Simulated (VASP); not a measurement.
Set up this calculation in VASP 6.6.1, as the native input.

```yaml
Task: single point
Functional: PBE
Potentials_or_basis: VASP PAW PBE potentials, release 64 (Zn, S, O)
Cutoff: 520 eV
k_mesh: 10 × 10 × 10
Occupations: gaussian, width 0.02 eV
Spin: no spin polarisation
Dipole_correction: no
Further_INCAR_settings: ALGO = Normal; EDIFF = 1e-06; NBANDS = 36
```

The structure of Zn3S2O lies in POSCAR:

```
Zn3S2O
1.0
   -1.8146981396      1.8146981396      7.3546510754
    1.8146981396     -1.8146981396      7.3546510754
    1.8146981396      1.8146981396     -7.3546510754
Zn S O
3 2 1
Direct
    0.6877240969      0.6877240969      0.0000000000
    0.3122759031      0.3122759031      0.0000000000
    0.0000000000      0.0000000000      0.0000000000
    0.4061312099      0.9061312099      0.5000000000
    0.0938687901      0.5938687901      0.5000000000
    0.7500000000      0.2500000000      0.5000000000
```

These files were run (other wordings do the same):

INCAR

```
SYSTEM = Zn3S2O
  PREC = Accurate
  ENCUT = 520
  EDIFF = 1E-6
  ISMEAR = 0
  SIGMA = 0.02
  LREAL = .FALSE.
  LASPH = .TRUE.
  NELM = 80
  ALGO = Normal
  ISIF = 2
  LWAVE = .FALSE.
  LCHARG = .TRUE.
  GGA = PE
  LELF = .TRUE.
  LVHAR = .TRUE.
  NBANDS = 36
```

KPOINTS

```
Automatic mesh
0
G
  10 10 10
  0 0 0
```

Potentials or basis: VASP PAW PBE potentials, release 64 (Zn, S, O).

The run is started by

```bash
$ cat potpaw_PBE.64/Zn/POTCAR potpaw_PBE.64/S/POTCAR potpaw_PBE.64/O/POTCAR > POTCAR
$ mpirun -np 1 vasp_std > vasp.out
```

Results of the run:

The pressure is 6.1 GPa, the largest force is 0.029 eV/Å and the band gap on the k mesh is 1.29 eV.

Caveat: the cell stands under pressure.

Run time: 18 min on 1 thread of Intel(R) Xeon(R) Platinum 8488C (Sapphire Rapids), on a shared host, peak memory 0.69 GiB.
